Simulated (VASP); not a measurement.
# TiAl3 (Imm2) in VASP: single point with PBEsol

Aim: the single point of TiAl3 with PBEsol.

Everything below comes from runs of VASP 6.6.1. Logs are shortened: lines on timing, memory, paths and dates and some standing lists are left out, and cuts for length are marked.

### Step 1. The cell of the first run

It takes space group Imm2 (No. 44, orthorhombic). The conventional cell has a = 3.815 Å, b = 8.553 Å, c = 3.815 Å, α = 90.00°, β = 90.00°, γ = 90.00°. Within 3.6 Å of Ti (site symmetry mm2) lie 12 Al at 2.70 to 2.93 Å. Al (site symmetry mm2) has 4 Ti at 2.70 Å and 8 Al at 2.80 to 2.93 Å within 3.6 Å. Al (site symmetry m) has 8 Al at 2.70 to 2.93 Å and 4 Ti at 2.80 to 2.93 Å within 3.6 Å.

### Step 2. Single point, PBEsol (atoms displaced along a vibrational mode)

The input, INCAR:

```
ALGO = Fast
EDIFF = 1E-6
ENCUT = 520
GGA = PS
ISIF = 2
ISMEAR = 0
LASPH = True
LCHARG = False
LREAL = False
LWAVE = False
NBANDS = 18
NELM = 80
PREC = Accurate
SIGMA = 0.15
```

The input, KPOINTS:

```
k-points
0
Gamma
  14 14 14
```

The input, POSCAR:

```
TiAl3
1.0
   -1.9075708801      1.9075708801      4.2765669297
    1.9075708801     -1.9075708801      4.2765669297
    1.9075708801      1.9075708801     -4.2765669297
Ti Al
1 3
Direct
    0.0000000000     -0.0103792811     -0.0103792811
    0.5000000000      0.4897383058     -0.0102616942
    0.7500000000      0.2643376062      0.5143376062
    0.2500000000      0.7643376062      0.5143376062
```

Potentials or basis: VASP PAW PBE potentials, release 64 (Ti_sv, Al).

Command:

```sh
$ cat potpaw_PBE.64/Ti_sv/POTCAR potpaw_PBE.64/Al/POTCAR > POTCAR
$ mpirun -np 1 vasp_std > vasp.out
```

OUTCAR:

```text
EDIFF = 1E-6
   ENCUT = 520
   GGA = PS
   ISIF = 2
   ISMEAR = 0
   LASPH = True
   LREAL = False
   NELM = 80
   PREC = Accurate

 ion  position               nearest neighbor table
   1  0.000  0.990  0.990-   2 2.70   2 2.70   2 2.70   2 2.70   4 2.80   3 2.80   3 2.87   3 2.87
                             4 2.87   4 2.87   4 2.93   3 2.93
   2  0.500  0.490  0.990-   1 2.70   1 2.70   1 2.70   1 2.70   3 2.80   4 2.80   3 2.87   4 2.87
                             3 2.87   4 2.87   3 2.93   4 2.93
   3  0.750  0.264  0.514-   4 2.70   4 2.70   4 2.70   4 2.70   1 2.80   2 2.80   2 2.87   2 2.87
                             1 2.87   1 2.87   2 2.93   1 2.93
   4  0.250  0.764  0.514-   3 2.70   3 2.70   3 2.70   3 2.70   1 2.80   2 2.80   2 2.87   2 2.87
                             1 2.87   1 2.87   2 2.93   1 2.93

  LATTYP: Found a body centered tetragonal cell.
 ALAT       =     3.8151417602
 C/A-ratio  =     2.2418914937

  Lattice vectors:

 A1 = (  -1.9075708801,   1.9075708801,   4.2765669297)
 A2 = (   1.9075708801,  -1.9075708801,   4.2765669297)
 A3 = (   1.9075708801,   1.9075708801,  -4.2765669297)

Analysis of symmetry for initial positions (statically):
=====================================================================
 Subroutine PRICEL returns:
 Original cell was already a primitive cell.

 Routine SETGRP: Setting up the symmetry group for a
 body centered tetragonal supercell.

 Subroutine GETGRP returns: Found  4 space group operations
 (whereof  4 operations were pure point group operations)
 out of a pool of 16 trial point group operations.

The static configuration has the point symmetry C_2v.

Analysis of symmetry for dynamics (positions and initial velocities):
=====================================================================
 Subroutine PRICEL returns:
 Original cell was already a primitive cell.

 Routine SETGRP: Setting up the symmetry group for a
 body centered tetragonal supercell.

 Subroutine GETGRP returns: Found  4 space group operations
 (whereof  4 operations were pure point group operations)
 out of a pool of 16 trial point group operations.

The dynamic configuration has the point symmetry C_2v.

 Subroutine INISYM returns: Found  4 space group operations
 (whereof  4 operations are pure point group operations),
 and found     1 'primitive' translations

----------------------------------------------------------------------------------------

                                     Primitive cell

  volume of cell :      62.2467

  direct lattice vectors                    reciprocal lattice vectors
    -1.907570880  1.907570880  4.276566930     0.000000000  0.262113458  0.116916211
     1.907570880 -1.907570880  4.276566930     0.262113458  0.000000000  0.116916211
     1.907570880  1.907570880 -4.276566930     0.262113458  0.262113458  0.000000000

  length of vectors
     5.056350268  5.056350268  5.056350268     0.287006734  0.287006734  0.370684407

  position of ions in fractional coordinates (direct lattice)
     0.000000000  0.989620719  0.989620719
     0.500000000  0.489738306  0.989738306
     0.750000000  0.264337606  0.514337606
     0.250000000  0.764337606  0.514337606

  ion indices of the primitive-cell ions
   primitive index   ion index
                 1           1
                 2           2
                 3           3
                 4           4

----------------------------------------------------------------------------------------

 KPOINTS: k-points

Automatic generation of k-mesh.
 Grid dimensions read from file:
 generate k-points for:   14   14   14

 Generating k-lattice:

  Cartesian coordinates                     Fractional coordinates (reciprocal lattice)
     0.000000000  0.018722390  0.008351158     0.071428571  0.000000000  0.000000000
     0.018722390  0.000000000  0.008351158     0.000000000  0.071428571  0.000000000
     0.018722390  0.018722390  0.000000000     0.000000000  0.000000000  0.071428571

  Length of vectors
     0.020500481  0.020500481  0.026477458

  Shift w.r.t. Gamma in fractional coordinates (k-lattice)
     0.000000000  0.000000000  0.000000000

 Subroutine IBZKPT returns following result:
 ===========================================

 Found    428 irreducible k-points:

 Following reciprocal coordinates:
            Coordinates               Weight
  0.000000  0.000000  0.000000      1.000000
  0.071429  0.000000 -0.000000      4.000000
  0.000000  0.071429 -0.000000      4.000000
  0.142857 -0.000000  0.000000      4.000000
 -0.000000  0.142857  0.000000      4.000000
  0.214286 -0.000000  0.000000      4.000000
[... 16 lines left out ...]
  0.357143  0.071429 -0.000000      8.000000
  0.000000  0.428571 -0.071429      8.000000
 [... further k-points ...]
   k-points           NKPTS =    428   k-points in BZ     NKDIM =    428   number of bands    NBANDS=     18
   number of dos      NEDOS =    301   number of ions     NIONS =      4
   total plane-waves  NPLWV =  64000
   dimension x,y,z NGX =    40 NGY =   40 NGZ =   40
   dimension x,y,z NGXF=    80 NGYF=   80 NGZF=   80
   ions per type =               1   3
   NGX,Y,Z   is equivalent  to a cutoff of  13.15, 13.15, 13.15 a.u.
   NGXF,Y,Z  is equivalent  to a cutoff of  26.30, 26.30, 26.30 a.u.
 SYSTEM =  unknown system
   PREC   = accura    normal or accurate (medium, high low for compatibility)
   ISTART =      0    job   : 0-new  1-cont  2-samecut
   ICHARG =      2    charge: 1-file 2-atom 10-const
   ISPIN  =      1    spin polarized calculation?
   LNONCOLLINEAR =      F non collinear calculations
   LSORBIT =      F    spin-orbit coupling
   LASPH  =      T    aspherical Exc in radial PAW
   ENCUT  =  520.0 eV  38.22 Ry    6.18 a.u.   9.40  9.40  9.40*2*pi/ulx,y,z
   NELM   =     80;   NELMIN=  2; NELMDL= -5     # of ELM steps
   EDIFF  = 0.1E-05   stopping-criterion for ELM
   LREAL  =      F    real-space projection
   EDIFFG = 0.1E-04   stopping-criterion for IOM
   NSW    =      0    number of steps for IOM
   IBRION =     -1    ionic relax: 0-MD 1-quasi-New 2-CG
   NFREE  =      0    steps in history (QN), initial steepest desc. (CG)
   ISIF   =      2    stress and relaxation
   ISYM   =      2    0-nonsym 1-usesym 2-fastsym
   POTIM  = 0.5000    time-step for ionic-motion
   TEBEG  =    0.0;   TEEND  =   0.0 temperature during run
   PSTRESS=    0.0 pullay stress
   NELECT =      21.0000    total number of electrons
   NUPDOWN=      -1.0000    fix difference up-down
   EMIN   =  10.00;   EMAX   =-10.00  energy-range for DOS
   EFERMI =   0.00;   METHOD = LEGACY
   ISMEAR =     0;   SIGMA  =   0.15  broadening in eV -4-tet -1-fermi 0-gaus
   EFERMI_NEDOS =   21; number of points for ismear=-14 and -15
   IALGO  =     68    algorithm
   IMIX   =      4    mixing-type and parameters
     AMIX     =   0.40;   BMIX     =  1.00
     AMIX_MAG =   1.60;   BMIX_MAG =  1.00
  volume/ion in A,a.u.               =      15.56       105.02
  Fermi-wavevector in a.u.,A,eV,Ry     =   1.139661  2.153647 17.671619  1.298827
  Thomas-Fermi vector in A             =   2.276364
   LORBIT       =      0    0 simple, 1 ext, 2 COOP (PROOUT), +10 PAW based schemes
   GGA     = PS    functional components
   LHFCALC =     F    Hartree Fock is set to
   AEXX    =    0.0000 exact exchange contribution
   IVDW    =     0    specifies the selected vdW correction
   LEPSILON=     F    determine dielectric tensor
   LRPA    =     F    only Hartree local field effects (RPA)
 non-spin polarized calculation
 RMM-DIIS sequential band-by-band and
 Gauss-broadening in eV      SIGMA  =   0.15
  energy-cutoff  :      520.00
  volume of cell :       62.25
 maximum number of plane-waves:      1696
 NGX is ok and might be reduce to    40

 number of electron      21.0000000 magnetization

 Free energy of the ion-electron system (eV)
  ---------------------------------------------------
  ext. energy  EPLUGINS =         0.00000000
  ---------------------------------------------------
  free energy    TOTEN  =       -22.21093480 eV

  energy without entropy =      -22.19145489  energy(sigma->0) =      -22.20119485

 E-fermi :   8.3373     XC(G=0): -10.8959

 val. band max:        8.3350264506   @ k =  -0.3571  -0.3571   0.0714
 cond. band min:       8.3423433854   @ k =  -0.1429   0.2857   0.1429
 fundamental gap:      0.0073169348
 Fermi energy:         8.3372976256

 k-point     1 :       0.0000    0.0000    0.0000
  band No.  band energies     occupation
      1     -47.8526      2.00000
      2     -24.2751      2.00000
      3     -24.2742      2.00000
      4     -24.1953      2.00000
      5      -1.8068      2.00000
      6       5.4579      2.00000
[... 10 lines left out ...]
     17      12.2013      0.00000
     18      12.2556      0.00000

 k-point     2 :       0.0714    0.0000   -0.0000
  band No.  band energies     occupation
      1     -47.8525      2.00000
      2     -24.2757      2.00000
      3     -24.2750      2.00000
      4     -24.1952      2.00000
      5      -1.7426      2.00000
      6       5.1443      2.00000
[... 10 lines left out ...]
     17      12.2771      0.00000
     18      12.5849      0.00000

 k-point     3 :       0.0000    0.0714   -0.0000
  band No.  band energies     occupation
      1     -47.8525      2.00000
      2     -24.2766      2.00000
      3     -24.2742      2.00000
      4     -24.1952      2.00000
      5      -1.7426      2.00000
      6       5.1442      2.00000
[... 10 lines left out ...]
     17      12.2191      0.00000
     18      12.6206      0.00000

 k-point     4 :       0.1429   -0.0000    0.0000
  band No.  band energies     occupation
      1     -47.8523      2.00000
      2     -24.2798      2.00000
      3     -24.2748      2.00000
      4     -24.1950      2.00000
      5      -1.5510      2.00000
      6       4.7592      2.00000
[... 375 lines left out ...]
      4     -24.1945      2.00000
      5      -0.6593      2.00000
      6       3.5171      2.00000
[... 10 lines left out ...]
     17      13.0944      0.00000
     18      13.9159      0.00000

 k-point    23 :       0.3571    0.0714   -0.0000
  band No.  band energies     occupation
      1     -47.8513      2.00000
      2     -24.2980      2.00000
      3     -24.2750      2.00000
      4     -24.1942      2.00000
      5      -0.0980      2.00000
      6       2.7482      2.00000
[... 10 lines left out ...]
     17      13.5027      0.00000
     18      13.9678      0.00000

 k-point    24 :       0.0000    0.4286   -0.0714
  band No.  band energies     occupation
      1     -47.8513      2.00000
      2     -24.2989      2.00000
      3     -24.2741      2.00000
      4     -24.1942      2.00000
      5      -0.0980      2.00000
      6       2.7481      2.00000
[... 10 lines left out ...]
     17      13.5200      0.00000
     18      13.9624      0.00000

 [... further k-points ...]

------------------------ aborting loop because EDIFF is reached ----------------------------------------

  FORCE on cell =-STRESS in cart. coord.  units (eV):
  Direction    XX          YY          ZZ          XY          YZ          ZX
  --------------------------------------------------------------------------------------
  -------------------------------------------------------------------------------------
  Total        0.1594587      0.0727027      0.1745573      0.0000000      0.0000000      0.0000000
  in kB        4.1043289      1.8713051      4.4929550      0.0000000      0.0000000      0.0000000
  external PRESSURE =       3.4895297 kB  Pullay stress =       0.0000000 kB

 VOLUME and BASIS-vectors are now :
 -----------------------------------------------------------------------------
  energy-cutoff  :      520.00
  volume of cell :       62.25
      direct lattice vectors                 reciprocal lattice vectors
    -1.907570880  1.907570880  4.276566930     0.000000000  0.262113458  0.116916211
     1.907570880 -1.907570880  4.276566930     0.262113458  0.000000000  0.116916211
     1.907570880  1.907570880 -4.276566930     0.262113458  0.262113458  0.000000000

 POSITION                                       TOTAL-FORCE (eV/Angst)
 -----------------------------------------------------------------------------------
      3.77554      0.00000      0.00000         0.363199      0.000000      0.000000
      1.86842      1.90757      0.00000         0.203023     -0.000000     -0.000000
      0.05470      1.90757      2.13828        -0.283111     -0.000000     -0.002498
      1.96227     -0.00000      2.13828        -0.283111      0.000000      0.002498
 -----------------------------------------------------------------------------------
    total drift:                                0.000268      0.000000      0.000000

  FREE ENERGIE OF THE ION-ELECTRON SYSTEM (eV)
  ---------------------------------------------------
  free  energy   TOTEN  =       -22.2109348028 eV

  energy  without entropy=      -22.1914548883  energy(sigma->0) =      -22.20119485
```

Wall time 42 min (1 thread of Intel Xeon 8259CL, shared host); peak memory 0.6 GiB.

Results:

```yaml
Free_energy: -22.2109 eV
Pressure: 0.3 GPa
Largest_force: 0.363 eV/Å
Band_gap_on_the_k_mesh: zero (an odd number of electrons rules out a gap without spin polarisation)
```

Forces in eV/Å, atoms in the order of the input:
```
Ti   0.363  0.000  0.000
Al   0.203  0.000  0.000
Al  -0.283  0.000 -0.002
Al  -0.283  0.000  0.002
```

Levels at points of the mesh, in eV from the Fermi level:
```
           k point  band 9  band 10  band 11  band 12  band 13  band 14
(0.00, 0.00, 0.00)   -1.24    -1.23     0.85     1.76     1.77     2.20
(0.50, 0.00, 0.00)   -1.06    -0.28     0.51     1.82     2.12     2.74
(0.00, 0.50, 0.00)   -1.06    -0.28     0.51     1.82     2.11     2.73
(0.50, 0.50, 0.00)   -2.71    -2.21    -1.00     1.78     1.96     2.69
(0.50, 0.50, 0.50)   -0.91    -0.24     0.70     0.71     0.96     3.06
```

Caveat: the cell differs from its parent crystal (atoms displaced along a vibrational mode); the PAW data sets were made with another functional, which shifts forces and pressure a little.
